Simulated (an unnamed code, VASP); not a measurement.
**One calculation of GaN, two programs**

Contents of INCAR:

```
SYSTEM = GaN
PREC = Accurate ; ENCUT = 520
EDIFF = 1E-7 ; ISMEAR = 0
SIGMA = 0.05 ; LREAL = .FALSE.
LASPH = .TRUE. ; NELM = 80
ALGO = Normal ; ISIF = 2
LWAVE = .FALSE. ; LCHARG = .FALSE.
GGA = PE ; NBANDS = 46
```

KPOINTS

```
regular mesh
0
G
  6 6 6
  0 0 0
```

POSCAR

```
GaN
1.0
    4.5070012150      0.0000000000      0.0000000000
    0.0000000000     -4.5070012150      0.0000000000
    0.0000000000      0.0000000000     -4.5070012150
Ga N
4 4
Direct
    0.0000000000      0.5000000000      0.3934990303
    0.5000000000      0.0000000000      0.5000000000
    0.5000000000      0.5000000000      0.0000000000
    0.0000000000      0.0000000000      0.0000000000
    0.7500000000      0.7500000000      0.7500000000
    0.2500000000      0.2500000000      0.7500000000
    0.2500000000      0.7500000000      0.2500000000
    0.7500000000      0.2500000000      0.2500000000
```

Input for the unnamed code:

```yaml
crystal:
  lattice:
    - [4.507001215, 0.0, 0.0]
    - [0.0, -4.507001215, 0.0]
    - [0.0, 0.0, -4.507001215]
  atoms:
    - { symbol: Ga, position: [0.0, 0.5, 0.3934990303] }
    - { symbol: Ga, position: [0.5, 0.0, 0.5] }
    - { symbol: Ga, position: [0.5, 0.5, 0.0] }
    - { symbol: Ga, position: [0.0, 0.0, 0.0] }
    - { symbol: "N", position: [0.75, 0.75, 0.75] }
    - { symbol: "N", position: [0.25, 0.25, 0.75] }
    - { symbol: "N", position: [0.25, 0.75, 0.25] }
    - { symbol: "N", position: [0.75, 0.25, 0.25] }
basis:
  ecutwfc: 420
kpoints:
  mp_grid: { grid: [6, 6, 6] }
hamiltonian:
  xc: pbe
scf:
  occupations: { method: gaussian, width: 0.05 }
output:
  forces: true
  stress: true
  eigenvalues: true
```

Alike in both runs: task single point; functional PBE; k mesh 6 × 6 × 6; occupations gaussian, width 0.05 eV; no spin polarisation.

```csv
,VASP,unnamed code
version,VASP 6.6.1,unnamed code
potentials or method,"VASP PAW PBE potentials, release 64 (Ga_d, N), cutoff 520 eV","scalar-relativistic, plane waves, PAW"
valence electrons in the cell,72,72
```

```csv
,VASP,unnamed code,unnamed code less VASP
gap on the k mesh at the Fermi level (eV),1.09,1.09,+0.008
least direct gap on the mesh (eV),1.09,1.09,+0.008
pressure (GPa),11.3,11.4,+0.11
"traceless stress, the component that is largest in VASP (GPa)",-8.34,-8.59,-0.253
rms of the force components (eV/Å),1.899,1.918,+0.0195
```

Atom by atom the forces differ by 0.030 eV/Å (rms over components).

Run times:

- unnamed code: 10 s of wall time on 2 threads of an Arm Neoverse V1, started by `dft run input.yaml --threads 2 --pin off --max-ram 5120MiB --backend cpu --events-out ev --progress --plain --runs-dir out`.

Each time is that of a single run on a host shared with other jobs, which can slow it. A run may also have computed things that aren't shown. The unnamed code was a development build. These times show the scale of the cost.
